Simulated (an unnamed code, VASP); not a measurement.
## One calculation of CrGe15, two programs

The input INCAR:

```
SYSTEM = CrGe15
PREC = Accurate
ENCUT = 520
EDIFF = 1E-7
ISMEAR = 0
SIGMA = 0.05
LREAL = Auto
LASPH = .TRUE.
NELM = 150
ALGO = Normal
ISIF = 2
LWAVE = .FALSE.
LCHARG = .FALSE.
ISPIN = 2
MAGMOM = 2 0 0 0 0 0 0 0 0 0 0 0 0 0 0 0
LORBIT = 11
LMAXMIX = 4
LDAU = .TRUE.
LDAUTYPE = 2
LDAUL = 2 -1
LDAUU = 3 0
LDAUJ = 0 0
LDAUPRINT = 1
GGA = PS
NBANDS = 129
```

Contents of KPOINTS:

```
Automatic mesh
0
G
  3 3 3
  0 0 0
```

The input POSCAR:

```
CrGe15
1.0
    0.0000000000      5.6575400000      5.6575400000
    5.6575400000      0.0000000000      5.6575400000
    5.6575400000      5.6575400000      0.0000000000
Cr Ge
1 15
Direct
    0.0000000000      1.0000000000      1.0000000000
    0.0006439391      0.0006439391      0.4993560609
    0.0006439391      0.4993560609      0.0006439391
    0.0006439391      0.4993560609      0.4993560609
    0.4993560609      0.0006439391      0.0006439391
    0.4993560609      0.0006439391      0.4993560609
    0.4993560609      0.4993560609      0.0006439391
    0.5000000000      0.5000000000      0.5000000000
    0.1271381710      0.1271381710      0.1271381710
    0.1271381710      0.1271381710      0.6185854871
    0.1271381710      0.6185854871      0.1271381710
    0.1250830096      0.6249723301      0.6249723301
    0.6185854871      0.1271381710      0.1271381710
    0.6249723301      0.1250830096      0.6249723301
    0.6249723301      0.6249723301      0.1250830096
    0.6249723301      0.6249723301      0.6249723301
```

Input for the unnamed code:

```yaml
crystal:
  lattice:
    - [0.0, 5.65754, 5.65754]
    - [5.65754, 0.0, 5.65754]
    - [5.65754, 5.65754, 0.0]
  atoms:
    - { symbol: Cr, position: [0.0, 1.0, 1.0], spin: 2.0 }
    - { symbol: Ge, position: [0.0006439391, 0.0006439391, 0.4993560609] }
    - { symbol: Ge, position: [0.0006439391, 0.4993560609, 0.0006439391] }
    - { symbol: Ge, position: [0.0006439391, 0.4993560609, 0.4993560609] }
    - { symbol: Ge, position: [0.4993560609, 0.0006439391, 0.0006439391] }
    - { symbol: Ge, position: [0.4993560609, 0.0006439391, 0.4993560609] }
    - { symbol: Ge, position: [0.4993560609, 0.4993560609, 0.0006439391] }
    - { symbol: Ge, position: [0.5, 0.5, 0.5] }
    - { symbol: Ge, position: [0.127138171, 0.127138171, 0.127138171] }
    - { symbol: Ge, position: [0.127138171, 0.127138171, 0.6185854871] }
    - { symbol: Ge, position: [0.127138171, 0.6185854871, 0.127138171] }
    - { symbol: Ge, position: [0.1250830096, 0.6249723301, 0.6249723301] }
    - { symbol: Ge, position: [0.6185854871, 0.127138171, 0.127138171] }
    - { symbol: Ge, position: [0.6249723301, 0.1250830096, 0.6249723301] }
    - { symbol: Ge, position: [0.6249723301, 0.6249723301, 0.1250830096] }
    - { symbol: Ge, position: [0.6249723301, 0.6249723301, 0.6249723301] }
basis:
  ecutwfc: 420
  ecutrho_ratio: 4
kpoints:
  mp_grid: { grid: [3, 3, 3] }
hamiltonian:
  xc: pbesol
  hubbard: { sites: [{ site: 0, l: d, u_eff: 3.0 }] }
scf:
  occupations: { method: gaussian, width: 0.05 }
output:
  forces: true
  stress: true
  eigenvalues: true
  populations: true
  hubbard: { sites: [{ site: 0, l: d }] }
  write_density: true
  write_potential: true
  elf: true
  volumetric_format: npy
magnetization:
  spin_polarized: true
```

Alike in both runs: task single point; functional PBEsol; k mesh 3 × 3 × 3; occupations gaussian, width 0.05 eV; collinear spin; Hubbard terms Cr d U = 3.0 eV.

|  | VASP | unnamed code |
| --- | --- | --- |
| version | VASP 6.6.1 | unnamed code |
| potentials or method | VASP PAW PBE potentials, release 64 (Cr_pv, Ge_d) | scalar-relativistic, plane waves, PAW |
| plane-wave cutoff (eV) | 520 | 420 |
| valence electrons in the cell | 222 | 224 |

The unnamed code gave:

| Item | Value |
| --- | --- |
| gap on the k mesh at the Fermi level (eV) | none |
| pressure (GPa) | 1.7 |
| rms of the force components (eV/Å) | 0.002 |
| net moment per atom (μB) | 0.30 |
| size of the moment on the site where the two differ most (μB) | 3.70 |

Problem. What did VASP give for the same quantities?

Solution. gap on the k mesh at the Fermi level (eV): none; pressure (GPa): 1.5; rms of the force components (eV/Å): 0.024; net moment per atom (μB): 0.30; size of the moment on the site where the two differ most (μB): 3.96.

VASP's potentials were made for PBE, not for PBEsol. Site moments also hang on the region over which each program counts them. The programs project onto different local orbitals, so the same U acts differently, and such runs can settle in different states. Atom by atom the forces differ by 0.023 eV/Å (rms over components). A gap of «none» marks a metal or a gap that the smearing closes. VASP's potentials hold 222 valence electrons a cell and the unnamed code's 224, so a difference there can come from the potentials and not from the codes. The unnamed code's warnings: filled band counts differ across k points.

Time and hardware:

- unnamed code: 12 s of wall time on 4 threads of an Intel Xeon 6975P-C (Granite Rapids), started by `dft run input.yaml --threads 4 --pin off --max-ram 8192MiB --backend cpu --events-out ev --progress --plain --runs-dir out`.

Each run was timed once on a host shared with other jobs, which can slow it. A time includes anything else that the run computed. The unnamed code was a development build. These times show the scale of the cost.
